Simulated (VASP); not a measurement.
# ZrN (m.k) in VASP: single point with PBE

Aim: the single point of ZrN (m.k) with PBE.

Everything below comes from runs of VASP 6.6.1. Logs are shortened: lines on timing, memory, paths and dates and some standing lists are left out, and cuts for length are marked.

### Step 1. The cell of the first run

The cell holds a slab with vacuum, 12 atoms: a = 3.249 Å, b = 3.249 Å, c = 25.488 Å, α = 90.00°, β = 90.00°, γ = 90.00°.

### Step 2. Single point, PBE

INCAR reads:

```
SYSTEM = ZrN
PREC     = Accurate       ! precision mode
ENCUT    = 520            ! plane-wave cutoff, eV
EDIFF    = 1E-7           ! SCF threshold, eV
ISMEAR   = 1              ! smearing method
SIGMA    = 0.1            ! smearing width, eV
LREAL    = .FALSE.        ! projectors in reciprocal space
LASPH    = .TRUE.         ! aspherical terms in the spheres
NELM     = 100            ! most SCF steps
ALGO     = Normal         ! electronic algorithm
ISIF     = 2              ! what is computed and relaxed
LWAVE    = .FALSE.        ! write WAVECAR
LCHARG   = .TRUE.         ! write CHGCAR
LDIPOL   = .TRUE.       
IDIPOL   = 3            
DIPOL    = 0.5 0.5 0.500
GGA      = PE             ! functional
LELF     = .TRUE.         ! ELF
LVHAR    = .TRUE.       
LVACPOTAV= .TRUE.       
NBANDS   = 63             ! bands
```

KPOINTS reads:

```
Automatic mesh
0
G
  20 20 1
  0 0 0
```

POSCAR reads:

```
ZrN
1.0
    3.2492474845      0.0000000000      0.0000000000
    0.0000000000      3.2492474845      0.0000000000
    0.0000000000      0.0000000000     25.4878247293
Zr N
6 6
Direct
    0.0000000000      0.0000000000      0.2797885499
    0.5000000000      0.5000000000      0.3659167866
    0.0000000000      0.0000000000      0.4534376866
    0.5000000000      0.5000000000      0.5465623149
    0.0000000000      0.0000000000      0.6340832156
    0.5000000000      0.5000000000      0.7202114493
    0.5000000000      0.5000000000      0.2724158978
    0.0000000000      0.0000000000      0.3638849787
    0.5000000000      0.5000000000      0.4568594241
    0.0000000000      0.0000000000      0.5431405789
    0.5000000000      0.5000000000      0.6361150196
    0.0000000000      0.0000000000      0.7275840979
```

Potentials or basis: VASP PAW PBE potentials, release 64 (Zr_sv, N).

On the command line:

```console
$ cat potpaw_PBE.64/Zr_sv/POTCAR potpaw_PBE.64/N/POTCAR > POTCAR
$ mpirun -np 1 vasp_std > vasp.out
```

OUTCAR:

```text
SYSTEM = ZrN
   PREC = Accurate
   ENCUT = 520
   EDIFF = 1E-7
   ISMEAR = 1
   LREAL = .FALSE.
   LASPH = .TRUE.
   NELM = 100
   ISIF = 2
   GGA = PE

 ion  position               nearest neighbor table
   1  0.000  0.000  0.280-   8 2.14   7 2.31   7 2.31   7 2.31   7 2.31   2 3.18   2 3.18   2 3.18
                             2 3.18
   2  0.500  0.500  0.366-   8 2.30   8 2.30   8 2.30   8 2.30   9 2.32   7 2.38   1 3.18   1 3.18
                             1 3.18   1 3.18   3 3.20   3 3.20   3 3.20   3 3.20
   3  0.000  0.000  0.453-   8 2.28  10 2.29   9 2.30   9 2.30   9 2.30   9 2.30   2 3.20   2 3.20
                             2 3.20   2 3.20   4 3.30   4 3.30   4 3.30   4 3.30
   4  0.500  0.500  0.547-  11 2.28   9 2.29  10 2.30  10 2.30  10 2.30  10 2.30   5 3.20   5 3.20
                             5 3.20   5 3.20   3 3.30   3 3.30   3 3.30   3 3.30
   5  0.000  0.000  0.634-  11 2.30  11 2.30  11 2.30  11 2.30  10 2.32  12 2.38   6 3.18   6 3.18
                             6 3.18   6 3.18   4 3.20   4 3.20   4 3.20   4 3.20
   6  0.500  0.500  0.720-  11 2.14  12 2.31  12 2.31  12 2.31  12 2.31   5 3.18   5 3.18   5 3.18
                             5 3.18
   7  0.500  0.500  0.272-   1 2.31   1 2.31   1 2.31   1 2.31   2 2.38
   8  0.000  0.000  0.364-   1 2.14   3 2.28   2 2.30   2 2.30   2 2.30   2 2.30
   9  0.500  0.500  0.457-   4 2.29   3 2.30   3 2.30   3 2.30   3 2.30   2 2.32
  10  0.000  0.000  0.543-   3 2.29   4 2.30   4 2.30   4 2.30   4 2.30   5 2.32
  11  0.500  0.500  0.636-   6 2.14   4 2.28   5 2.30   5 2.30   5 2.30   5 2.30
  12  0.000  0.000  0.728-   6 2.31   6 2.31   6 2.31   6 2.31   5 2.38

  LATTYP: Found a simple tetragonal cell.
 ALAT       =     3.2492474845
 C/A-ratio  =     7.8442238860

  Lattice vectors:

 A1 = (   3.2492474845,   0.0000000000,   0.0000000000)
 A2 = (   0.0000000000,   3.2492474845,   0.0000000000)
 A3 = (   0.0000000000,   0.0000000000,  25.4878247293)

Analysis of symmetry for initial positions (statically):
=====================================================================
 Subroutine PRICEL returns:
 Original cell was already a primitive cell.

 Routine SETGRP: Setting up the symmetry group for a
 simple tetragonal supercell.

 Subroutine GETGRP returns: Found 16 space group operations
 (whereof  8 operations were pure point group operations)
 out of a pool of 16 trial point group operations.

The static configuration has the point symmetry C_4v.
 The point group associated with its full space group is D_4h.

Analysis of symmetry for dynamics (positions and initial velocities):
=====================================================================
 Subroutine PRICEL returns:
 Original cell was already a primitive cell.

 Routine SETGRP: Setting up the symmetry group for a
 simple tetragonal supercell.

 Subroutine GETGRP returns: Found 16 space group operations
 (whereof  8 operations were pure point group operations)
 out of a pool of 16 trial point group operations.

The dynamic configuration has the point symmetry C_4v.
 The point group associated with its full space group is D_4h.

 Subroutine INISYM returns: Found 16 space group operations
 (whereof  8 operations are pure point group operations),
 and found     1 'primitive' translations

----------------------------------------------------------------------------------------

                                     Primitive cell

  volume of cell :     269.0905

  direct lattice vectors                    reciprocal lattice vectors
     3.249247485  0.000000000  0.000000000     0.307763568  0.000000000  0.000000000
     0.000000000  3.249247485  0.000000000     0.000000000  0.307763568  0.000000000
     0.000000000  0.000000000 25.487824729     0.000000000  0.000000000  0.039234419

  length of vectors
     3.249247485  3.249247485 25.487824729     0.307763568  0.307763568  0.039234419

  position of ions in fractional coordinates (direct lattice)
     0.000000000  0.000000000  0.279788550
     0.500000000  0.500000000  0.365916787
     0.000000000  0.000000000  0.453437687
     0.500000000  0.500000000  0.546562315
     0.000000000  0.000000000  0.634083216
     0.500000000  0.500000000  0.720211449
     0.500000000  0.500000000  0.272415898
     0.000000000  0.000000000  0.363884979
     0.500000000  0.500000000  0.456859424
     0.000000000  0.000000000  0.543140579
     0.500000000  0.500000000  0.636115020
     0.000000000  0.000000000  0.727584098

  ion indices of the primitive-cell ions
   primitive index   ion index
                 1           1
                 2           2
                 3           3
                 4           4
                 5           5
                 6           6
                 7           7
                 8           8
                 9           9
                10          10
                11          11
                12          12

----------------------------------------------------------------------------------------

 KPOINTS: Automatic mesh

Automatic generation of k-mesh.
 Grid dimensions read from file:
 generate k-points for:   20   20    1

 Generating k-lattice:

  Cartesian coordinates                     Fractional coordinates (reciprocal lattice)
     0.015388178  0.000000000  0.000000000     0.050000000  0.000000000  0.000000000
     0.000000000  0.015388178  0.000000000     0.000000000  0.050000000  0.000000000
     0.000000000  0.000000000  0.039234419     0.000000000  0.000000000  1.000000000

  Length of vectors
     0.015388178  0.015388178  0.039234419

  Shift w.r.t. Gamma in fractional coordinates (k-lattice)
     0.000000000  0.000000000  0.000000000

 Subroutine IBZKPT returns following result:
 ===========================================

 Found     66 irreducible k-points:

 Following reciprocal coordinates:
            Coordinates               Weight
  0.000000  0.000000  0.000000      1.000000
  0.050000  0.000000  0.000000      4.000000
  0.100000  0.000000  0.000000      4.000000
  0.150000  0.000000  0.000000      4.000000
  0.200000  0.000000  0.000000      4.000000
  0.250000  0.000000  0.000000      4.000000
[... 16 lines left out ...]
  0.150000  0.100000  0.000000      8.000000
  0.200000  0.100000  0.000000      8.000000
 [... further k-points ...]
   k-points           NKPTS =     66   k-points in BZ     NKDIM =     66   number of bands    NBANDS=     63
   number of dos      NEDOS =    301   number of ions     NIONS =     12
   total plane-waves  NPLWV = 110592
   dimension x,y,z NGX =    24 NGY =   24 NGZ =  192
   dimension x,y,z NGXF=    48 NGYF=   48 NGZF=  384
   ions per type =               6   6
   NGX,Y,Z   is equivalent  to a cutoff of  12.28, 12.28, 12.52 a.u.
   NGXF,Y,Z  is equivalent  to a cutoff of  24.56, 24.56, 25.05 a.u.
 SYSTEM =  ZrN
   PREC   = accura    normal or accurate (medium, high low for compatibility)
   ISTART =      0    job   : 0-new  1-cont  2-samecut
   ICHARG =      2    charge: 1-file 2-atom 10-const
   ISPIN  =      1    spin polarized calculation?
   LNONCOLLINEAR =      F non collinear calculations
   LSORBIT =      F    spin-orbit coupling
   LASPH  =      T    aspherical Exc in radial PAW
   ENCUT  =  520.0 eV  38.22 Ry    6.18 a.u.   6.04  6.04 47.39*2*pi/ulx,y,z
   NELM   =    100;   NELMIN=  2; NELMDL= -5     # of ELM steps
   EDIFF  = 0.1E-06   stopping-criterion for ELM
   LREAL  =      F    real-space projection
   EDIFFG = 0.1E-05   stopping-criterion for IOM
   NSW    =      0    number of steps for IOM
   IBRION =     -1    ionic relax: 0-MD 1-quasi-New 2-CG
   NFREE  =      0    steps in history (QN), initial steepest desc. (CG)
   ISIF   =      2    stress and relaxation
   ISYM   =      2    0-nonsym 1-usesym 2-fastsym
   POTIM  = 0.5000    time-step for ionic-motion
   TEBEG  =    0.0;   TEEND  =   0.0 temperature during run
   PSTRESS=    0.0 pullay stress
   NELECT =     102.0000    total number of electrons
   NUPDOWN=      -1.0000    fix difference up-down
   EMIN   =  10.00;   EMAX   =-10.00  energy-range for DOS
   EFERMI =   0.00;   METHOD = LEGACY
   ISMEAR =     1;   SIGMA  =   0.10  broadening in eV -4-tet -1-fermi 0-gaus
   EFERMI_NEDOS =   21; number of points for ismear=-14 and -15
   IALGO  =     38    algorithm
   IMIX   =      4    mixing-type and parameters
     AMIX     =   0.40;   BMIX     =  1.00
     AMIX_MAG =   1.60;   BMIX_MAG =  1.00
  volume/ion in A,a.u.               =      22.42       151.33
  Fermi-wavevector in a.u.,A,eV,Ry     =   1.184792  2.238932 19.098934  1.403732
  Thomas-Fermi vector in A             =   2.320999
   LORBIT       =      0    0 simple, 1 ext, 2 COOP (PROOUT), +10 PAW based schemes
   GGA     = PE    functional components
   LHFCALC =     F    Hartree Fock is set to
   AEXX    =    0.0000 exact exchange contribution
   IVDW    =     0    specifies the selected vdW correction
   LEPSILON=     F    determine dielectric tensor
   LRPA    =     F    only Hartree local field effects (RPA)
 non-spin polarized calculation
 Methfessel and Paxton  Order N= 1 SIGMA  =   0.10
  energy-cutoff  :      520.00
  volume of cell :      269.09
 maximum number of plane-waves:      7312
   NGX = 13   NGY = 13   NGZ = 95

 dipolmoment           0.000000      0.000000      0.000000 electrons x Angstroem

 number of electron     102.0000000 magnetization

 dipolmoment           0.000000      0.000000     -0.000000 electrons x Angstroem

 Free energy of the ion-electron system (eV)
  ---------------------------------------------------
  ext. energy  EPLUGINS =         0.00000000
  ---------------------------------------------------
  free energy    TOTEN  =      -120.44628848 eV

  energy without entropy =     -120.44643890  energy(sigma->0) =     -120.44633862

 E-fermi :   5.3844     XC(G=0):  -7.4047

 val. band max:        5.3791122357   @ k =   0.3500   0.2500   0.0000
 cond. band min:       5.4020302375   @ k =   0.3500   0.1000   0.0000
 fundamental gap:      0.0229180017
 Fermi energy:         5.3843886438

 k-point     1 :       0.0000    0.0000    0.0000
  band No.  band energies     occupation
      1     -44.3200      2.00000
      2     -44.3194      2.00000
      3     -44.2346      2.00000
      4     -44.1666      2.00000
      5     -44.0138      2.00000
      6     -44.0073      2.00000
[... 55 lines left out ...]
     62       7.1270     -0.00000
     63       7.3247     -0.00000

 k-point     2 :       0.0500    0.0000    0.0000
  band No.  band energies     occupation
      1     -44.3186      2.00000
      2     -44.3180      2.00000
      3     -44.2328      2.00000
      4     -44.1656      2.00000
      5     -44.0132      2.00000
      6     -44.0069      2.00000
[... 1441 lines left out ...]
     62       7.5725      0.00000
     63       7.7630      0.00000

 k-point    24 :       0.2000    0.1000    0.0000
  band No.  band energies     occupation
      1     -44.2949      2.00000
      2     -44.2948      2.00000
      3     -44.2022      2.00000
      4     -44.1478      2.00000
      5     -44.0023      2.00000
      6     -43.9989      2.00000
[... 55 lines left out ...]
     62       7.8835      0.00000
     63       8.0052      0.00000

 [... further k-points ...]

------------------------ aborting loop because EDIFF is reached ----------------------------------------

  FORCE on cell =-STRESS in cart. coord.  units (eV):
  Direction    XX          YY          ZZ          XY          YZ          ZX
  --------------------------------------------------------------------------------------
  -------------------------------------------------------------------------------------
  Total       -4.2722666     -4.2722666      0.1783838      0.0000000     -0.0000000      0.0000000
  in kB      -25.4372742    -25.4372742      1.0621056      0.0000000     -0.0000000      0.0000000
  external PRESSURE =     -16.6041476 kB  Pullay stress =       0.0000000 kB

 VOLUME and BASIS-vectors are now :
 -----------------------------------------------------------------------------
  energy-cutoff  :      520.00
  volume of cell :      269.09
      direct lattice vectors                 reciprocal lattice vectors
     3.249247485  0.000000000  0.000000000     0.307763568  0.000000000  0.000000000
     0.000000000  3.249247485  0.000000000     0.000000000  0.307763568  0.000000000
     0.000000000  0.000000000 25.487824729     0.000000000  0.000000000  0.039234419

 POSITION                                       TOTAL-FORCE (eV/Angst)
 -----------------------------------------------------------------------------------
      0.00000      0.00000      7.13120        -0.000000      0.000000     -0.043989
      1.62462      1.62462      9.32642        -0.000000      0.000000      0.032067
      0.00000      0.00000     11.55714        -0.000000      0.000000      0.039576
      1.62462      1.62462     13.93068        -0.000000     -0.000000     -0.039576
      0.00000      0.00000     16.16140        -0.000000      0.000000     -0.032067
      1.62462      1.62462     18.35662        -0.000000     -0.000000      0.043989
      1.62462      1.62462      6.94329        -0.000000     -0.000000     -0.003502
      0.00000      0.00000      9.27464        -0.000000      0.000000     -0.018017
      1.62462      1.62462     11.64435        -0.000000      0.000000      0.015111
      0.00000      0.00000     13.84347        -0.000000      0.000000     -0.015111
      1.62462      1.62462     16.21319         0.000000      0.000000      0.018017
      0.00000      0.00000     18.54454         0.000000      0.000000      0.003502
 -----------------------------------------------------------------------------------
    total drift:                                0.000000     -0.000000     -0.000132

  FREE ENERGIE OF THE ION-ELECTRON SYSTEM (eV)
  ---------------------------------------------------
  free  energy   TOTEN  =      -120.4462884758 eV

  energy  without entropy=     -120.4464388951  energy(sigma->0) =     -120.44633862

 vacuum level on the upper side and lower side of the slab         7.682         7.682
```

It took 30 min on 1 thread of Intel Xeon 6975P-C, shared host; peak memory 0.85 GiB.

What came out:

```yaml
Free_energy: -120.4463 eV
Largest_force: 0.044 eV/Å
Band_gap_on_the_k_mesh: zero (band 51 reaches 7.14 eV, above the bottom of band 52 at 3.62 eV)
```

Forces on the atoms (eV/Å):
```
Zr   0.000  0.000 -0.044
Zr   0.000  0.000  0.032
Zr   0.000  0.000  0.040
Zr   0.000  0.000 -0.040
Zr   0.000  0.000 -0.032
Zr   0.000  0.000  0.044
N    0.000  0.000 -0.004
N    0.000  0.000 -0.018
N    0.000  0.000  0.015
N    0.000  0.000 -0.015
N    0.000  0.000  0.018
N    0.000  0.000  0.004
```

Levels at points of the mesh, in eV from the Fermi level:
```
           k point  band 47  band 48  band 49  band 50  band 51  band 52  band 53  band 54  band 55  band 56
(0.00, 0.00, 0.00)    -2.43    -2.37    -2.37    -2.33    -2.33    -1.77    -0.93    -0.51    -0.20    -0.20
(0.50, 0.00, 0.00)    -4.31    -4.31     1.02     1.02     1.76     1.76     1.86     1.86     2.37     2.37
(0.50, 0.50, 0.00)    -2.95    -2.95    -2.86    -2.86    -1.69    -1.69     0.27     0.27     1.53     1.53
```
